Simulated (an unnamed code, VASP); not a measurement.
One calculation of HfB2, two programs

Contents of POSCAR:

```
HfB2
1.0
    3.1080725446      0.0117204006      0.0271046744
   -1.5438782590      2.7485737143     -0.0135074123
    0.0300297829      0.0000598998      3.4398876688
Hf B
1 2
Direct
    0.0136900000      0.0382300000      0.0214300000
    0.3287500000      0.6857600000      0.4970000000
    0.6644900000      0.3069900000      0.4705400000
```

Contents of INCAR.step1:

```
PREC     = Accurate       # precision mode
ENCUT    = 520            # plane-wave cutoff, eV
ISMEAR   = -1             # smearing method
SIGMA    = 0.1            # smearing width, eV
LREAL    = False          # projectors in reciprocal space
LASPH    = True           # aspherical terms in the spheres
NELM     = 100            # most SCF steps
NBANDS   = 15             # bands
GGA      = PE             # functional
ALGO     = Normal         # electronic algorithm
EDIFF    = 1E-4           # SCF threshold, eV
LWAVE    = True           # write WAVECAR
LCHARG   = False          # write CHGCAR
```

INCAR.step2

```
PREC     = Accurate       # precision mode
ENCUT    = 520            # plane-wave cutoff, eV
EDIFF    = 1E-6           # SCF threshold, eV
ISMEAR   = -1             # smearing method
SIGMA    = 0.1            # smearing width, eV
LREAL    = False          # projectors in reciprocal space
LASPH    = True           # aspherical terms in the spheres
NELM     = 100            # most SCF steps
ALGO     = Normal         # electronic algorithm
ISIF     = 2              # what is computed and relaxed
LWAVE    = False          # write WAVECAR
LCHARG   = False          # write CHGCAR
METAGGA  = R2SCAN         # meta-GGA
LMIXTAU  = True         
NBANDS   = 15             # bands
ISTART   = 1
```

KPOINTS

```
regular mesh
0
Gamma
  7 7 6
```

Input for the unnamed code:

```yaml
crystal:
  lattice:
    - [3.108072544591931, 0.011720400631332737, 0.02710467437314172]
    - [-1.543878258971961, 2.7485737143242206, -0.013507412311919244]
    - [0.030029782878235836, 5.989983286882148e-05, 3.4398876687687676]
  atoms:
    - { symbol: Hf, position: [0.01369, 0.03823, 0.02143] }
    - { symbol: B, position: [0.32875, 0.68576, 0.497] }
    - { symbol: B, position: [0.66449, 0.30699, 0.47054] }
basis:
  ecutwfc: 650.0
  xc_grid: 2
kpoints:
  mp_grid:
    grid: [7, 7, 6]
hamiltonian:
  xc: r2scan
scf:
  convergence:
    dr2_threshold: 1.0e-09
  occupations:
    method: fermi_dirac
    width: 0.1
output:
  forces: true
  stress: true
```

Alike in both runs: task single point; functional r2SCAN; k mesh 7 × 7 × 6; occupations fermi-dirac, width 0.1 eV; no spin polarisation.

```csv
,VASP,unnamed code
version,VASP 6.6.1,unnamed code
potentials or method,"VASP PAW PBE potentials, release 64 (Hf_pv, B), cutoff 520 eV","plane waves, PAW"
valence electrons in the cell,16,32
```

|  | VASP | unnamed code | unnamed code less VASP |
| --- | --- | --- | --- |
| pressure (GPa) | 6.2 | 6.7 | +0.44 |
| traceless stress, the component that is largest in VASP (GPa) | -9.47 | -9.39 | +0.077 |
| rms of the force components (eV/Å) | 1.487 | 1.480 | -0.0062 |

VASP's potentials were made for PBE, not for r2SCAN. Atom by atom the forces differ by 0.010 eV/Å (rms over components). The functional is the same, so the differences come from potentials, cutoffs and numerics. VASP's potentials hold 16 valence electrons a cell and the unnamed code's 32, so a difference there can come from the potentials and not from the codes. The unnamed code's warnings: stress scf threshold loose.

Spin-orbit coupling is off throughout.
